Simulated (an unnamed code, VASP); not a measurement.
**CaF2: VASP beside the unnamed code**

File INCAR:

```
  PREC = Accurate
  ENCUT = 600
  EDIFF = 1E-6
  ISMEAR = 0
  SIGMA = 0.05
  LREAL = False
  LASPH = True
  NELM = 120
  ALGO = Normal
  ISIF = 2
  LWAVE = False
  LCHARG = True
  GGA = PE
  LELF = True
  LVHAR = True
  NBANDS = 19
  GGA_COMPAT = False
```

Contents of KPOINTS:

```
Automatic mesh
0
Gamma
  6 6 8
```

The input POSCAR:

```
CaF2
1.0
    3.7470998579      0.0000000000      0.0000000000
    0.0000000000      3.7470998579      0.0000000000
    0.0000000000      0.0000000000      2.9290146245
Ca F
1 2
Direct
    0.0000000000      0.0000000000      0.5000000000
    0.0000000000      0.5000000000      0.0000000000
    0.5000000000      0.0000000000      0.0000000000
```

Input for the unnamed code:

```yaml
crystal:
  lattice:
    - [3.7470998579, 0.0, 0.0]
    - [0.0, 3.7470998579, 0.0]
    - [0.0, 0.0, 2.9290146245]
  atoms:
    - { symbol: Ca, position: [0.0, 0.0, 0.5] }
    - { symbol: F, position: [0.0, 0.5, 0.0] }
    - { symbol: F, position: [0.5, 0.0, 0.0] }
basis:
  ecutwfc: 420
kpoints:
  mp_grid: { grid: [6, 6, 8] }
hamiltonian:
  xc: pbe
scf:
  occupations: { method: gaussian, width: 0.05 }
output:
  forces: true
  stress: true
  eigenvalues: true
```

Change from the starting cell: strain -0.0300 x Voigt [0, 0, 1, 0, 0, 0], atoms carried along.

Alike in both runs: task single point; functional PBE; k mesh 6 × 6 × 8; occupations gaussian, width 0.05 eV; no spin polarisation.

|  | VASP | unnamed code |
| --- | --- | --- |
| version | VASP 6.6.1 | unnamed code |
| potentials or method | VASP PAW PBE potentials, release 64 (Ca_sv, F), cutoff 600 eV | scalar-relativistic, plane waves, PAW |
| valence electrons in the cell | 24 | 24 |

The unnamed code gave:

| Quantity | Value |
| --- | --- |
| gap on the k mesh at the Fermi level (eV) | 5.19 |
| least direct gap on the mesh (eV) | 5.82 |
| pressure (GPa) | 2.6 |
| traceless stress, the component that is largest in VASP (GPa) | 4.10 |

Question: Estimate VASP's values.

Answer: gap on the k mesh at the Fermi level (eV): 5.18; least direct gap on the mesh (eV): 5.81; pressure (GPa): 2.8; traceless stress, the component that is largest in VASP (GPa): 4.24.

The functional is the same, so the differences come from potentials, cutoffs and numerics.

Time and hardware:

|  | VASP | unnamed code |
| --- | --- | --- |
| wall time | not given | 4.5 s |
| run on | 1 core | 1 thread |
| processor | AMD EPYC 7R13 | AMD EPYC 7571 |
| launch command | `mpirun -np 1 vasp_std > vasp.out` | `dft run input.yaml --threads 1 --pin off --max-ram 2560MiB --backend cpu --events-out ev --progress --plain --runs-dir out` |

Each run was timed once on a host shared with other jobs, which can slow it. A time includes anything else that the run computed. The unnamed code was a development build. These times show the scale of the cost.
